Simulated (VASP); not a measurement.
Wanted: the native input for a VASP 6.6.1 run.

| Quantity | Value |
| --- | --- |
| Task | single point |
| Functional | PBE |
| Potentials or basis | VASP PAW PBE potentials, release 64 (F, H) |
| Cutoff | 520 eV |
| k mesh | 1 × 1 × 1 |
| Occupations | fermi-dirac, width 0.02 eV |
| Spin | no spin polarisation |
| Dipole correction | no |
| Further INCAR settings | LREAL = Auto; ALGO = Normal; EDIFF = 1e-06; NBANDS = 56 |

The structure of HF lies in POSCAR:

```
HF
1.0
    7.6174120000      0.0000000000      0.0000000000
    0.0000000000      7.6174120000      0.0000000000
    0.0000000000      0.0000000000      7.6174120000
F H
10 10
Direct
    0.0306534555      0.1352296554      0.7609408550
    0.2021421449      0.2589462143      0.2606003194
    0.3648089404      0.5630521232      0.2798850843
    0.6661054962      0.5710338367      0.6046016679
    0.7129324238      0.6271552596      0.0494918747
    0.1121115676      0.8077809104      0.5551360488
    0.9946947861     -0.0075222398      0.0851207733
    0.6144869150      1.0578395917      0.4451118044
    0.8329600657     -0.1242941829      0.7612034113
    0.3038958638      0.3744972702      0.8603053110
    0.0768896313      0.0790951047      0.8519428908
    0.1760965535      0.3755737513      0.2854906627
    0.3742740973      0.5441743206      0.1580064200
    0.5523923348      0.5741582574      0.5691171752
    0.7657456364      0.6418190325     -0.0667549556
    0.0719929551      0.9193017261      0.5656383034
    1.0595724637      0.0651927453      0.1633756977
    0.5856450984      1.0023483041      0.3340110788
    0.7293159409     -0.1237034310      0.6974022148
    0.2108327605      0.2846373545      0.8600558825
```

One way to write it, as run:

INCAR

```
SYSTEM = HF
PREC     = Accurate       ! precision mode
ENCUT    = 520            ! plane-wave cutoff, eV
EDIFF    = 1E-6           ! SCF threshold, eV
ISMEAR   = -1             ! smearing method
SIGMA    = 0.02           ! smearing width, eV
LREAL    = Auto         
LASPH    = .TRUE.         ! aspherical terms in the spheres
NELM     = 80             ! most SCF steps
ALGO     = Normal         ! electronic algorithm
ISIF     = 2              ! what is computed and relaxed
LWAVE    = .FALSE.        ! write WAVECAR
LCHARG   = .FALSE.        ! write CHGCAR
GGA      = PE             ! functional
NBANDS   = 56             ! bands
```

KPOINTS

```
Automatic mesh
0
G
  1 1 1
  0 0 0
```

Potentials or basis: VASP PAW PBE potentials, release 64 (F, H).

Run with:

```sh
$ cat potpaw_PBE.64/F/POTCAR potpaw_PBE.64/H/POTCAR > POTCAR
$ mpirun -np 1 vasp_gam > vasp.out
```

Results of the run:

The pressure is 0.2 GPa and the largest force is 4.216 eV/Å.

Caveat: the k points lie up to 0.82 Å⁻¹ apart, too coarse for converged energies, forces and pressures.

It took 81 s on 1 thread of Intel Xeon 8259CL (shared host), peak memory 0.43 GiB.
